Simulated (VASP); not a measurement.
# Al2Ru (I4/mmm) in VASP: further runs

Al2Ru is run at these levels: r2SCAN; tasks: single point.

Program: VASP 6.6.1. These are calculated values, not measurements. Logs are shortened: lines on timing, memory, paths and dates and some standing lists are left out, and cuts for length are marked.

## (1) The cell of the first run

It takes space group I4/mmm (No. 139, tetragonal). Conventional cell: a = 3.101 Å, b = 3.101 Å, c = 8.383 Å, α = 90.00°, β = 90.00°, γ = 90.00°. Within 3.4 Å of Al (site symmetry 4mm) lie 5 Ru at 2.57 to 2.85 Å and 9 Al at 2.67 to 3.10 Å. Within 3.4 Å of Ru (site symmetry 4/mmm) lie 10 Al at 2.57 to 2.85 Å and 4 Ru at 3.10 Å.

## (2) Single point, r2SCAN

Contents of POSCAR:

```
Al2Ru
1.0
   -1.5504925179      1.5504925179      4.1915596947
    1.5504925179     -1.5504925179      4.1915596947
    1.5504925179      1.5504925179     -4.1915596947
Al Ru
2 1
Direct
    0.6595084271      0.6595084271      0.0000000000
    0.3404915729      0.3404915729      0.0000000000
    0.0000000000      0.0000000000      0.0000000000
```

Contents of INCAR.step1:

```
PREC = Accurate
ENCUT = 520
ISMEAR = 0
SIGMA = 0.1
LREAL = F
LASPH = T
NELM = 80
NBANDS = 17
GGA = PE
ALGO = Normal
EDIFF = 1E-4
LWAVE = T
LCHARG = F
```

Contents of INCAR.step2:

```
PREC = Accurate
ENCUT = 520
EDIFF = 1E-7
ISMEAR = 0
SIGMA = 0.1
LREAL = F
LASPH = T
NELM = 80
ALGO = Normal
ISIF = 2
LWAVE = F
LCHARG = T
METAGGA = R2SCAN
LMIXTAU = T
LELF = T
LVHAR = T
NBANDS = 17
ISTART = 1
```

Contents of KPOINTS:

```
Automatic mesh
0
Gamma
  18 18 18
```

Potentials or basis: VASP PAW PBE potentials, release 64 (Al, Ru_pv).

Started as:

```console
> cat potpaw_PBE.64/Al/POTCAR potpaw_PBE.64/Ru_pv/POTCAR > POTCAR
> cp INCAR.step1 INCAR
> mpirun -np 1 vasp_std > vasp.out
> cp INCAR.step2 INCAR
> mpirun -np 1 vasp_std > vasp.out
```

OUTCAR:

```text
PREC = Accurate
   ENCUT = 520
   EDIFF = 1E-7
   ISMEAR = 0
   LREAL = F
   LASPH = T
   NELM = 80
   ISIF = 2
   METAGGA = R2SCAN
   ISTART = 1

 ion  position               nearest neighbor table
   1  0.660  0.660  0.000-   3 2.57   3 2.57   3 2.57   3 2.57   2 2.67   2 2.67   2 2.67   2 2.67
                             2 2.67   3 2.85
   2  0.340  0.340  0.000-   3 2.57   3 2.57   3 2.57   3 2.57   1 2.67   1 2.67   1 2.67   1 2.67
                             1 2.67   3 2.85
   3  0.000  0.000  0.000-   1 2.57   1 2.57   1 2.57   2 2.57   1 2.57   2 2.57   2 2.57   2 2.57
                             1 2.85   2 2.85

  LATTYP: Found a body centered tetragonal cell.
 ALAT       =     3.1009850358
 C/A-ratio  =     2.7033730549

  Lattice vectors:

 A1 = (  -1.5504925179,   1.5504925179,   4.1915596947)
 A2 = (   1.5504925179,  -1.5504925179,   4.1915596947)
 A3 = (   1.5504925179,   1.5504925179,  -4.1915596947)

Analysis of symmetry for initial positions (statically):
=====================================================================
 Subroutine PRICEL returns:
 Original cell was already a primitive cell.

 Routine SETGRP: Setting up the symmetry group for a
 body centered tetragonal supercell.

 Subroutine GETGRP returns: Found 16 space group operations
 (whereof 16 operations were pure point group operations)
 out of a pool of 16 trial point group operations.

The static configuration has the point symmetry D_4h.

Analysis of symmetry for dynamics (positions and initial velocities):
=====================================================================
 Subroutine PRICEL returns:
 Original cell was already a primitive cell.

 Routine SETGRP: Setting up the symmetry group for a
 body centered tetragonal supercell.

 Subroutine GETGRP returns: Found 16 space group operations
 (whereof 16 operations were pure point group operations)
 out of a pool of 16 trial point group operations.

The dynamic configuration has the point symmetry D_4h.

 Subroutine INISYM returns: Found 16 space group operations
 (whereof 16 operations are pure point group operations),
 and found     1 'primitive' translations

----------------------------------------------------------------------------------------

[... 90 lines left out ...]
   LSORBIT =      F    spin-orbit coupling
   LASPH  =      T    aspherical Exc in radial PAW
   ENCUT  =  520.0 eV  38.22 Ry    6.18 a.u.   8.80  8.80  8.80*2*pi/ulx,y,z
   NELM   =     80;   NELMIN=  2; NELMDL=  0     # of ELM steps
   EDIFF  = 0.1E-06   stopping-criterion for ELM
   LREAL  =      F    real-space projection
   EDIFFG = 0.1E-05   stopping-criterion for IOM
   NSW    =      0    number of steps for IOM
   IBRION =     -1    ionic relax: 0-MD 1-quasi-New 2-CG
   NFREE  =      0    steps in history (QN), initial steepest desc. (CG)
   ISIF   =      2    stress and relaxation
   ISYM   =      2    0-nonsym 1-usesym 2-fastsym
   POTIM  = 0.5000    time-step for ionic-motion
   TEBEG  =    0.0;   TEEND  =   0.0 temperature during run
   PSTRESS=    0.0 pullay stress
   NELECT =      20.0000    total number of electrons
   NUPDOWN=      -1.0000    fix difference up-down
   EMIN   =  10.00;   EMAX   =-10.00  energy-range for DOS
   EFERMI =   0.00;   METHOD = LEGACY
   ISMEAR =     0;   SIGMA  =   0.10  broadening in eV -4-tet -1-fermi 0-gaus
   EFERMI_NEDOS =   21; number of points for ismear=-14 and -15
   IALGO  =     38    algorithm
   IMIX   =      4    mixing-type and parameters
     AMIX     =   0.40;   BMIX     =  1.00
     AMIX_MAG =   1.60;   BMIX_MAG =  1.00
  volume/ion in A,a.u.               =      13.44        90.67
  Fermi-wavevector in a.u.,A,eV,Ry     =   1.296064  2.449206 22.854825  1.679782
  Thomas-Fermi vector in A             =   2.427544
   LORBIT       =      0    0 simple, 1 ext, 2 COOP (PROOUT), +10 PAW based schemes
   METAGGA = R2SCAN    functional components
   LHFCALC =     F    Hartree Fock is set to
   AEXX    =    0.0000 exact exchange contribution
   IVDW    =     0    specifies the selected vdW correction
   LEPSILON=     F    determine dielectric tensor
   LRPA    =     F    only Hartree local field effects (RPA)
 non-spin polarized calculation
 Gauss-broadening in eV      SIGMA  =   0.10
  energy-cutoff  :      520.00
  volume of cell :       40.31
 maximum number of plane-waves:      1100
   NGX = 17   NGY = 17   NGZ = 17

 number of electron      20.0000001 magnetization

 Free energy of the ion-electron system (eV)
  ---------------------------------------------------
  ext. energy  EPLUGINS =         0.00000000
  ---------------------------------------------------
  free energy    TOTEN  =       -41.16464531 eV

  energy without entropy =      -41.16419459  energy(sigma->0) =      -41.16441995

 E-fermi :  10.8887     XC(G=0): -12.9639

 val. band max:       10.8510737824   @ k =  -0.2778   0.2778   0.0000
 cond. band min:      10.9184562709   @ k =   0.5000   0.5000   0.1667
 fundamental gap:      0.0673824885
 Fermi energy:        10.8887102155

 k-point     1 :       0.0000    0.0000    0.0000
  band No.  band energies     occupation
      1     -33.2163      2.00000
      2     -33.2163      2.00000
      3     -33.1415      2.00000
      4      -0.8542      2.00000
      5       4.9944      2.00000
      6       6.8247      2.00000
[... 457 lines left out ...]
      4       0.1208      2.00000
      5       5.5300      2.00000
      6       6.7958      2.00000
[... 9 lines left out ...]
     16      19.6740      0.00000
     17      20.2086      0.00000

 [... further k-points ...]

------------------------ aborting loop because EDIFF is reached ----------------------------------------

  FORCE on cell =-STRESS in cart. coord.  units (eV):
  Direction    XX          YY          ZZ          XY          YZ          ZX
  --------------------------------------------------------------------------------------
  -------------------------------------------------------------------------------------
  Total        0.9869009      0.9869009      0.9603076      0.0000000     -0.0000000      0.0000000
  in kB       39.2291715     39.2291715     38.1720901      0.0000000     -0.0000000      0.0000000
  external PRESSURE =      38.8768110 kB  Pullay stress =       0.0000000 kB

 VOLUME and BASIS-vectors are now :
 -----------------------------------------------------------------------------
  energy-cutoff  :      520.00
  volume of cell :       40.31
      direct lattice vectors                 reciprocal lattice vectors
    -1.550492518  1.550492518  4.191559695     0.000000000  0.322478177  0.119287338
     1.550492518 -1.550492518  4.191559695     0.322478177  0.000000000  0.119287338
     1.550492518  1.550492518 -4.191559695     0.322478177  0.322478177  0.000000000

 POSITION                                       TOTAL-FORCE (eV/Angst)
 -----------------------------------------------------------------------------------
      0.00000      0.00000      5.52874        -0.000000     -0.000000      0.014552
      0.00000      0.00000      2.85438         0.000000      0.000000     -0.014552
      0.00000      0.00000      0.00000        -0.000000     -0.000000      0.000000
 -----------------------------------------------------------------------------------
    total drift:                                0.000000     -0.000000     -0.000000

  FREE ENERGIE OF THE ION-ELECTRON SYSTEM (eV)
  ---------------------------------------------------
  free  energy   TOTEN  =       -41.1646453065 eV

  energy  without entropy=      -41.1641945921  energy(sigma->0) =      -41.16441995
```

OSZICAR.step1:

```text
N       E                     dE             d eps       ncg     rms          rms(c)
DAV:   1     0.121380971325E+03    0.12138E+03   -0.10645E+04 16688   0.110E+03
DAV:   2    -0.170746764679E+02   -0.13846E+03   -0.13447E+03 18689   0.287E+02
DAV:   3    -0.195187864682E+02   -0.24441E+01   -0.24310E+01 20415   0.391E+01
DAV:   4    -0.195396064099E+02   -0.20820E-01   -0.20810E-01 19418   0.369E+00
DAV:   5    -0.195400735036E+02   -0.46709E-03   -0.46706E-03 21402   0.504E-01    0.133E+01
DAV:   6    -0.189989148311E+02    0.54116E+00   -0.59448E+00 17183   0.208E+01    0.364E+00
DAV:   7    -0.187272396445E+02    0.27168E+00   -0.14205E+00 17089   0.101E+01    0.288E+00
DAV:   8    -0.186768597851E+02    0.50380E-01   -0.10855E-01 18226   0.307E+00    0.522E-01
DAV:   9    -0.186740051022E+02    0.28547E-02   -0.37447E-03 20595   0.389E-01    0.237E-01
DAV:  10    -0.186738844834E+02    0.12062E-03   -0.76271E-04 18531   0.239E-01    0.647E-02
DAV:  11    -0.186738568107E+02    0.27673E-04   -0.21071E-04 12126   0.134E-01
   1 F= -.18673857E+02 E0= -.18673306E+02  d E =-.110135E-02
```

Wall time 50 min (1 thread of Oxide Virtual Turin-like, shared host); peak memory 0.42 GiB.

What came out:

```
Free energy            : -41.1646 eV
Pressure               : 3.9 GPa
Largest force          : 0.015 eV/Å
Band gap on the k mesh : zero (bands 10 and 11 overlap by 0.04 eV)
```

Forces on the atoms (eV/Å):
```
Al   0.000  0.000  0.015
Al   0.000  0.000 -0.015
Ru   0.000  0.000  0.000
```

Levels at points of the mesh, in eV from the Fermi level:
```csv
k point,band 6,band 7,band 8,band 9,band 10,band 11,band 12,band 13,band 14,band 15
"(0.00, 0.00, 0.00)",-4.06,-2.25,-2.25,-2.10,-1.18,2.60,4.67,6.53,6.53,6.69
"(0.50, 0.00, 0.00)",-4.97,-3.19,-3.06,-2.89,-1.66,0.70,3.32,5.34,7.48,9.08
"(0.50, 0.50, 0.00)",-3.89,-3.81,-3.37,-1.25,-0.47,0.42,2.01,2.07,4.96,5.81
"(0.50, 0.50, 0.50)",-4.26,-2.86,-1.79,-1.79,-1.16,3.38,3.38,6.48,6.97,9.08
```

Caveat: the cell stands under pressure; the PAW data sets were made with another functional, which shifts forces and pressure a little.

## (3) Single point, r2SCAN

This run uses another cell than the first one, of 13.64 Å³/atom.

Contents of POSCAR:

```
Al2Ru
1.0
   -1.5581367457      1.5581367457      4.2148333767
    1.5581367457     -1.5581367457      4.2148333767
    1.5581367457      1.5581367457     -4.2148333767
Al Ru
2 1
Direct
    0.6591787459      0.6591787459      0.0000000000
    0.3408212541      0.3408212541      0.0000000000
    0.0000000000      0.0000000000      0.0000000000
```

Contents of INCAR.step1:

```
SYSTEM = Al2Ru
PREC     = Accurate       ! precision mode
ENCUT    = 520            ! plane-wave cutoff, eV
ISMEAR   = 0              ! smearing method
SIGMA    = 0.1            ! smearing width, eV
LREAL    = .FALSE.        ! projectors in reciprocal space
LASPH    = .TRUE.         ! aspherical terms in the spheres
NELM     = 60             ! most SCF steps
NBANDS   = 17             ! bands
GGA      = PE             ! functional
ALGO     = Normal         ! electronic algorithm
EDIFF    = 1E-4           ! SCF threshold, eV
LWAVE    = .TRUE.         ! write WAVECAR
LCHARG   = .FALSE.        ! write CHGCAR
```

Contents of INCAR.step2:

```
SYSTEM = Al2Ru
PREC     = Accurate       ! precision mode
ENCUT    = 520            ! plane-wave cutoff, eV
EDIFF    = 1E-6           ! SCF threshold, eV
ISMEAR   = 0              ! smearing method
SIGMA    = 0.1            ! smearing width, eV
LREAL    = .FALSE.        ! projectors in reciprocal space
LASPH    = .TRUE.         ! aspherical terms in the spheres
NELM     = 60             ! most SCF steps
ALGO     = Normal         ! electronic algorithm
ISIF     = 2              ! what is computed and relaxed
LWAVE    = .FALSE.        ! write WAVECAR
LCHARG   = .FALSE.        ! write CHGCAR
METAGGA  = R2SCAN         ! meta-GGA
LMIXTAU  = .TRUE.       
NBANDS   = 17             ! bands
ISTART   = 1
```

Contents of KPOINTS:

```
regular mesh
0
G
  18 18 18
  0 0 0
```

Potentials or basis: VASP PAW PBE potentials, release 64 (Al, Ru_pv).

Started as:

```console
> cat potpaw_PBE.64/Al/POTCAR potpaw_PBE.64/Ru_pv/POTCAR > POTCAR
> cp INCAR.step1 INCAR
> mpirun -np 1 vasp_std > vasp.out
> cp INCAR.step2 INCAR
> mpirun -np 1 vasp_std > vasp.out
```

It took 38 min on 1 thread of Oxide Virtual Turin-like, shared host; peak memory 0.43 GiB.

It converged, with:

```
Free energy            : -41.1739 eV
Pressure               : 0.9 GPa
Largest force          : 0.016 eV/Å
Band gap on the k mesh : zero (bands 10 and 11 overlap by 0.04 eV)
```

Forces in eV/Å, atoms in the order of the input:
```
Al   0.000  0.000  0.016
Al   0.000  0.000 -0.016
Ru   0.000  0.000  0.000
```

Stress tensor (GPa, compression positive):
```
0.93 0.00 0.00
0.00 0.93 0.00
0.00 0.00 0.83
```

Levels at points of the mesh, in eV from the Fermi level:
| k point | band 6 | band 7 | band 8 | band 9 | band 10 | band 11 | band 12 | band 13 | band 14 | band 15 |
| --- | --- | --- | --- | --- | --- | --- | --- | --- | --- | --- |
| (0.00, 0.00, 0.00) | -3.99 | -2.22 | -2.22 | -2.11 | -1.18 | 2.53 | 4.71 | 6.45 | 6.45 | 6.61 |
| (0.50, 0.00, 0.00) | -4.91 | -3.13 | -3.04 | -2.85 | -1.64 | 0.67 | 3.24 | 5.30 | 7.43 | 9.01 |
| (0.50, 0.50, 0.00) | -3.84 | -3.75 | -3.31 | -1.26 | -0.48 | 0.39 | 1.98 | 2.01 | 4.93 | 5.68 |
| (0.50, 0.50, 0.50) | -4.18 | -2.80 | -1.77 | -1.77 | -1.15 | 3.35 | 3.35 | 6.47 | 6.88 | 8.97 |

Caveat: the PAW data sets were made with another functional, which shifts forces and pressure a little.

The gap in the log of VASP goes by the Fermi energy; the results here count the filled bands.